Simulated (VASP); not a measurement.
Write the native input for VASP 6.6.1 that does the following.

| Item | Value |
| --- | --- |
| Task | single point |
| Functional | PBEsol |
| Potentials or basis | VASP PAW PBE potentials, release 64 (Os, F, I) |
| Cutoff | 520 eV |
| k mesh | 12 × 12 × 1 |
| Occupations | fermi-dirac, width 0.02 eV |
| Spin | no spin polarisation |
| Dipole correction | yes |
| Further INCAR settings | ALGO = Normal; EDIFF = 1e-06; NBANDS = 18 |

The structure of OsIF lies in POSCAR:

```
OsIF
1.0
    3.7469383257      0.0000000000      0.0000000000
   -1.8734691628      3.2449437764      0.0000000000
    0.0000000000      0.0000000000     29.5274035552
Os F I
1 1 1
Direct
    0.0000000000      0.0000000000      0.3075952278
    0.3333333333      0.6666666667      0.3413626318
    0.6666666667      0.3333333333      0.2654469560
```

These files were run (other wordings do the same):

INCAR

```
SYSTEM = OsIF
PREC = Accurate ; ENCUT = 520
EDIFF = 1E-6 ; ISMEAR = -1
SIGMA = 0.02 ; LREAL = .False.
LASPH = .True. ; NELM = 80
ALGO = Normal ; ISIF = 2
LWAVE = .False. ; LCHARG = .False.
LDIPOL = .True. ; IDIPOL = 3
DIPOL = 0.5 0.5 0.305 ; GGA = PS
NBANDS = 18
```

KPOINTS

```
regular mesh
0
Gamma
  12 12 1
  0 0 0
```

Potentials or basis: VASP PAW PBE potentials, release 64 (Os, F, I).

The run is started by

```sh
$ cat potpaw_PBE.64/Os/POTCAR potpaw_PBE.64/F/POTCAR potpaw_PBE.64/I/POTCAR > POTCAR
$ mpirun -np 1 vasp_std > vasp.out
```

It gave:

- Largest force: 0.055 eV/Å
- Band gap on the k mesh: 1.36 eV, indirect (least direct gap 1.58 eV)

Caveat: the PAW data sets were made with another functional, which shifts forces and pressure a little; spin-orbit coupling is left out, which moves the levels of the heavy elements.

Run time: 98 s on 1 thread of Intel(R) Xeon(R) 6975P-C (Granite Rapids), with other jobs on the host, peak memory 0.51 GiB.
